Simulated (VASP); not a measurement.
Set up this calculation in VASP 6.6.1, as the native input.

* Task: single point
* Functional: PBE
* Potentials or basis: VASP PAW PBE potentials, release 64 (Y_sv, S)
* Cutoff: 500 eV
* k mesh: 4 × 4 × 4
* Occupations: gaussian, width 0.01 eV
* Spin: no spin polarisation
* Dipole correction: no
* Further INCAR settings: ALGO = Normal; EDIFF = 1e-06; NBANDS = 32

The structure of YS2 lies in POSCAR:

```
YS2
1.0
    0.0000000000      3.8348023928      3.8348023928
    3.8348023928      0.0000000000      3.8348023928
    3.8348023928      3.8348023928      0.0000000000
Y S
2 4
Direct
    0.0000000000      0.0000000000      0.0000000000
    0.2500000000      0.2500000000      0.2500000000
    0.6250000000      0.6250000000      0.6250000000
    0.1250000000      0.6250000000      0.6250000000
    0.6250000000      0.1250000000      0.6250000000
    0.6250000000      0.6250000000      0.1250000000
```

These files were run (other wordings do the same):

INCAR

```
SYSTEM = YS2
ALGO = Normal
EDIFF = 1E-6
ENCUT = 500
GGA = PE
GGA_COMPAT = .FALSE.
ISIF = 2
ISMEAR = 0
LASPH = .TRUE.
LCHARG = .FALSE.
LREAL = .FALSE.
LWAVE = .FALSE.
NBANDS = 32
NELM = 120
PREC = Accurate
SIGMA = 0.01
```

KPOINTS

```
k-points
0
G
  4 4 4
  0 0 0
```

Potentials or basis: VASP PAW PBE potentials, release 64 (Y_sv, S).

Command:

```bash
$ cat potpaw_PBE.64/Y_sv/POTCAR potpaw_PBE.64/S/POTCAR > POTCAR
$ mpirun -np 1 vasp_std > vasp.out
```

Results of the run:

```json
{
  "Pressure": "3.4 GPa",
  "Band gap on the k mesh": "zero (bands 23 and 24 overlap by 0.74 eV)"
}
```

Caveat: the cell stands under pressure.

Wall time 51 s on 1 thread of Intel(R) Xeon(R) Processor (Emerald Rapids), with other jobs on the host, peak memory 0.25 GiB.
